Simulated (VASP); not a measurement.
# TiAl2 (P1) in VASP: notebook

The runs below take TiAl2 through single point, with PBEsol.

Everything below comes from runs of VASP 6.6.1. Logs are shortened: lines on timing, memory, paths and dates and some standing lists are left out, and cuts for length are marked.

### 1 The cell of the first run

The typed cell holds 6 atoms: a = 6.291 Å, b = 6.326 Å, c = 4.124 Å, α = 89.01°, β = 89.96°, γ = 142.76°.

### 2 Single point, PBEsol

INCAR reads:

```
SYSTEM = TiAl2
PREC = Accurate
ENCUT = 520
EDIFF = 1E-6
ISMEAR = 0
SIGMA = 0.1
LREAL = .False.
LASPH = .True.
NELM = 100
ALGO = Normal
ISIF = 2
LWAVE = .False.
LCHARG = .False.
GGA = PS
NBANDS = 27
```

KPOINTS reads:

```
regular mesh
0
Gamma
  1 1 1
  0 0 0
```

POSCAR reads:

```
TiAl2
1.0
    1.9867915778     -5.9691929361      0.0021354797
    2.0411216255      5.9869778689      0.0550771964
    0.0582589234      0.0176473848      4.1238670175
Ti Al
2 4
Direct
    0.6530810729      0.3572978994      0.0026407882
    0.3501598926      0.6465156491      0.0070038384
    0.0092213345      0.0099272757      0.0186379063
    0.8202782781      0.1715917735      0.5079580568
    0.1578646697      0.8280382120      0.5059967050
    0.4933251039      0.4923950543      0.4865820119
```

Potentials or basis: VASP PAW PBE potentials, release 64 (Ti_sv, Al).

Command:

```
$ cat potpaw_PBE.64/Ti_sv/POTCAR potpaw_PBE.64/Al/POTCAR > POTCAR
$ mpirun -np 1 vasp_gam > vasp.out
```

OUTCAR:

```text
SYSTEM = TiAl2
   PREC = Accurate
   ENCUT = 520
   EDIFF = 1E-6
   ISMEAR = 0
   LREAL = .False.
   LASPH = .True.
   NELM = 100
   ISIF = 2
   GGA = PS

 ion  position               nearest neighbor table
   1  0.653  0.357  0.003-   3 2.66   6 2.67   3 2.71   6 2.75   5 2.81   5 2.89   5 2.90   4 2.95
                             4 2.95   5 2.96
   2  0.350  0.647  0.007-   6 2.65   3 2.66   3 2.70   6 2.80   4 2.85   4 2.87   4 2.94   4 2.94
                             5 3.03   5 3.05
   3  0.009  0.010  0.019-   2 2.66   1 2.66   2 2.70   1 2.71   6 2.78   6 2.80   5 2.81   6 2.89
                             5 2.91   4 2.92   4 2.96   6 3.07
   4  0.820  0.172  0.508-   5 2.77   5 2.78   2 2.85   2 2.87   6 2.89   3 2.92   6 2.94   2 2.94
                             2 2.94   1 2.95   1 2.95   3 2.96
   5  0.158  0.828  0.506-   4 2.77   4 2.78   6 2.80   1 2.81   3 2.81   6 2.83   1 2.89   1 2.90
                             3 2.91   1 2.96   2 3.03   2 3.05
   6  0.493  0.492  0.487-   2 2.65   1 2.67   1 2.75   3 2.78   3 2.80   2 2.80   5 2.80   5 2.83
                             3 2.89   4 2.89   4 2.94   3 3.07

  LATTYP: Found a triclinic cell.
 ALAT       =     4.0283587685
 B/A-ratio  =     1.5617162337
 C/A-ratio  =     1.0238204959
 COS(alpha) =     0.0007405228
 COS(beta)  =     0.0283439760
 COS(gamma) =     0.3115881111

  Lattice vectors:

 A1 = (  -4.0279132033,  -0.0177849328,  -0.0572126761)
 A2 = (  -1.9867915778,   5.9691929361,  -0.0021354797)
 A3 = (  -0.0582589234,  -0.0176473848,  -4.1238670175)

Analysis of symmetry for initial positions (statically):
=====================================================================
 Subroutine PRICEL returns:
 Original cell was already a primitive cell.

 Routine SETGRP: Setting up the symmetry group for a
 triclinic supercell.

 Subroutine GETGRP returns: Found  1 space group operations
 (whereof  1 operations were pure point group operations)
 out of a pool of  2 trial point group operations.

The static configuration has the point symmetry C_1 .

Analysis of symmetry for dynamics (positions and initial velocities):
=====================================================================
 Subroutine PRICEL returns:
 Original cell was already a primitive cell.

 Routine SETGRP: Setting up the symmetry group for a
 triclinic supercell.

 Subroutine GETGRP returns: Found  1 space group operations
 (whereof  1 operations were pure point group operations)
 out of a pool of  2 trial point group operations.

The dynamic configuration has the point symmetry C_1 .

 Subroutine INISYM returns: Found  1 space group operations
 (whereof  1 operations are pure point group operations),
 and found     1 'primitive' translations

----------------------------------------------------------------------------------------

                                     Primitive cell

  volume of cell :      99.2757

  direct lattice vectors                    reciprocal lattice vectors
     1.986791578 -5.969192936  0.002135480     0.248686494 -0.084754924 -0.003150563
     2.041121626  5.986977869  0.055077196     0.247957886  0.082529148 -0.003856134
     0.058258923  0.017647385  4.123867018    -0.003440433 -0.001058347  0.242543978

  length of vectors
     6.291153284  6.325592066  4.124316272     0.262751395  0.261359988  0.242570687

  position of ions in fractional coordinates (direct lattice)
     0.653081073  0.357297899  0.002640788
     0.350159893  0.646515649  0.007003838
     0.009221334  0.009927276  0.018637906
     0.820278278  0.171591773  0.507958057
     0.157864670  0.828038212  0.505996705
     0.493325104  0.492395054  0.486582012

  ion indices of the primitive-cell ions
   primitive index   ion index
                 1           1
                 2           2
                 3           3
                 4           4
                 5           5
                 6           6

----------------------------------------------------------------------------------------

 KPOINTS: regular mesh

Automatic generation of k-mesh.
 Grid dimensions read from file:
 generate k-points for:    1    1    1

 Generating k-lattice:

  Cartesian coordinates                     Fractional coordinates (reciprocal lattice)
     0.248686494 -0.084754924 -0.003150563     1.000000000 -0.000000000  0.000000000
     0.247957886  0.082529148 -0.003856134    -0.000000000  1.000000000  0.000000000
    -0.003440433 -0.001058347  0.242543978     0.000000000 -0.000000000  1.000000000

  Length of vectors
     0.262751395  0.261359988  0.242570687

  Shift w.r.t. Gamma in fractional coordinates (k-lattice)
     0.000000000  0.000000000  0.000000000

 Subroutine IBZKPT returns following result:
 ===========================================

 Found      1 irreducible k-points:

 Following reciprocal coordinates:
            Coordinates               Weight
  0.000000  0.000000  0.000000      1.000000
   k-points           NKPTS =      1   k-points in BZ     NKDIM =      1   number of bands    NBANDS=     27
   number of dos      NEDOS =    301   number of ions     NIONS =      6
   total plane-waves  NPLWV =  73728
   dimension x,y,z NGX =    48 NGY =   48 NGZ =   32
   dimension x,y,z NGXF=    96 NGYF=   96 NGZF=   64
   ions per type =               2   4
   NGX,Y,Z   is equivalent  to a cutoff of  12.68, 12.62, 12.90 a.u.
   NGXF,Y,Z  is equivalent  to a cutoff of  25.37, 25.23, 25.80 a.u.
 SYSTEM =  TiAl2
   PREC   = accura    normal or accurate (medium, high low for compatibility)
   ISTART =      0    job   : 0-new  1-cont  2-samecut
   ICHARG =      2    charge: 1-file 2-atom 10-const
   ISPIN  =      1    spin polarized calculation?
   LNONCOLLINEAR =      F non collinear calculations
   LSORBIT =      F    spin-orbit coupling
   LASPH  =      T    aspherical Exc in radial PAW
   ENCUT  =  520.0 eV  38.22 Ry    6.18 a.u.  11.70 11.76  7.67*2*pi/ulx,y,z
   NELM   =    100;   NELMIN=  2; NELMDL= -5     # of ELM steps
   EDIFF  = 0.1E-05   stopping-criterion for ELM
   LREAL  =      F    real-space projection
   EDIFFG = 0.1E-04   stopping-criterion for IOM
   NSW    =      0    number of steps for IOM
   IBRION =     -1    ionic relax: 0-MD 1-quasi-New 2-CG
   NFREE  =      0    steps in history (QN), initial steepest desc. (CG)
   ISIF   =      2    stress and relaxation
   ISYM   =      2    0-nonsym 1-usesym 2-fastsym
   POTIM  = 0.5000    time-step for ionic-motion
   TEBEG  =    0.0;   TEEND  =   0.0 temperature during run
   PSTRESS=    0.0 pullay stress
   NELECT =      36.0000    total number of electrons
   NUPDOWN=      -1.0000    fix difference up-down
   EMIN   =  10.00;   EMAX   =-10.00  energy-range for DOS
   EFERMI =   0.00;   METHOD = LEGACY
   ISMEAR =     0;   SIGMA  =   0.10  broadening in eV -4-tet -1-fermi 0-gaus
   EFERMI_NEDOS =   21; number of points for ismear=-14 and -15
   IALGO  =     38    algorithm
   IMIX   =      4    mixing-type and parameters
     AMIX     =   0.40;   BMIX     =  1.00
     AMIX_MAG =   1.60;   BMIX_MAG =  1.00
  volume/ion in A,a.u.               =      16.55       111.66
  Fermi-wavevector in a.u.,A,eV,Ry     =   1.167422  2.206108 18.543039  1.362875
  Thomas-Fermi vector in A             =   2.303923
   LORBIT       =      0    0 simple, 1 ext, 2 COOP (PROOUT), +10 PAW based schemes
   GGA     = PS    functional components
   LHFCALC =     F    Hartree Fock is set to
   AEXX    =    0.0000 exact exchange contribution
   IVDW    =     0    specifies the selected vdW correction
   LEPSILON=     F    determine dielectric tensor
   LRPA    =     F    only Hartree local field effects (RPA)
 non-spin polarized calculation
 Gauss-broadening in eV      SIGMA  =   0.10
  energy-cutoff  :      520.00
  volume of cell :       99.28
 maximum number of plane-waves:      1339
 NGX is ok and might be reduce to    48
   NGX = 23   NGY = 23   NGZ = 15

 number of electron      36.0000003 magnetization

 Free energy of the ion-electron system (eV)
  ---------------------------------------------------
  ext. energy  EPLUGINS =         0.00000000
  ---------------------------------------------------
  free energy    TOTEN  =       -30.04925477 eV

  energy without entropy =      -30.04925475  energy(sigma->0) =      -30.04925476

 E-fermi :   8.0933     XC(G=0): -10.7679

 val. band max:        7.6985785838   @ k =   0.0000   0.0000   0.0000
 cond. band min:       8.4880476701   @ k =   0.0000   0.0000   0.0000
 fundamental gap:      0.7894690863
 Fermi energy:         8.0933181242

 k-point     1 :       0.0000    0.0000    0.0000
  band No.  band energies     occupation
      1     -48.3866      2.00000
      2     -48.3348      2.00000
      3     -24.9361      2.00000
      4     -24.8926      2.00000
      5     -24.7779      2.00000
      6     -24.7117      2.00000
      7     -24.6523      2.00000
      8     -24.5208      2.00000
      9      -1.8417      2.00000
     10       2.1485      2.00000
     11       2.4832      2.00000
     12       5.6074      2.00000
     13       5.9506      2.00000
     14       6.2069      2.00000
     15       6.4088      2.00000
     16       7.3510      2.00000
     17       7.5249      2.00000
     18       7.6986      2.00000
     19       8.4880      0.00000
     20       8.6883      0.00000
     21       8.8493      0.00000
     22       8.8789      0.00000
     23       9.8017      0.00000
     24      10.6705      0.00000
     25      10.7700      0.00000
     26      11.3643      0.00000
     27      11.4991      0.00000

------------------------ aborting loop because EDIFF is reached ----------------------------------------

  FORCE on cell =-STRESS in cart. coord.  units (eV):
  Direction    XX          YY          ZZ          XY          YZ          ZX
  --------------------------------------------------------------------------------------
  -------------------------------------------------------------------------------------
  Total        8.9568159    -16.4816278      0.4866515     -0.6273815     -0.6931699     -2.6764399
  in kB      144.5510407   -265.9914497      7.8539042    -10.1250985    -11.1868365    -43.1941633
  external PRESSURE =     -37.8621683 kB  Pullay stress =       0.0000000 kB

 VOLUME and BASIS-vectors are now :
 -----------------------------------------------------------------------------
  energy-cutoff  :      520.00
  volume of cell :       99.28
      direct lattice vectors                 reciprocal lattice vectors
     1.986791578 -5.969192936  0.002135480     0.248686494 -0.084754924 -0.003150563
     2.041121626  5.986977869  0.055077196     0.247957886  0.082529148 -0.003856134
     0.058258923  0.017647385  4.123867018    -0.003440433 -0.001058347  0.242543978

 POSITION                                       TOTAL-FORCE (eV/Angst)
 -----------------------------------------------------------------------------------
      2.02698     -1.75919      0.03196        -0.217209      1.914674      0.078864
      2.01572      1.78063      0.06524         0.148206     -1.692352     -0.319164
      0.03967      0.00472      0.07743        -0.237329     -0.111339     -0.324596
      2.00955     -3.86012      2.10595         0.090987      1.870650     -0.068672
      2.03325      4.02405      2.13261         0.132599     -2.061126     -0.029768
      2.01352      0.01179      2.03477         0.082747      0.079492      0.663336
 -----------------------------------------------------------------------------------
    total drift:                                0.000172      0.000059     -0.000030

  FREE ENERGIE OF THE ION-ELECTRON SYSTEM (eV)
  ---------------------------------------------------
  free  energy   TOTEN  =       -30.0492547683 eV

  energy  without entropy=      -30.0492547490  energy(sigma->0) =      -30.04925476
```

It took 7 s on 1 thread of AMD EPYC 9R45 (Zen 5), shared host; peak memory 0.2 GiB.

What came out:

* Free energy: -30.0493 eV
* Pressure: -3.8 GPa
* Largest force: 2.066 eV/Å

Forces in eV/Å, atoms in the order of the input:
```
Ti  -0.217  1.915  0.079
Ti   0.148 -1.692 -0.319
Al  -0.237 -0.111 -0.325
Al   0.091  1.871 -0.069
Al   0.133 -2.061 -0.030
Al   0.083  0.079  0.663
```

Stress tensor (GPa, compression positive):
```
 14.46  -1.01  -4.32
 -1.01 -26.60  -1.12
 -4.32  -1.12   0.79
```

Caveat: the k points lie up to 1.64 Å⁻¹ apart, too coarse for converged energies, forces and pressures; the PAW data sets were made with another functional, which shifts forces and pressure a little.

[end of part 1 of 2]
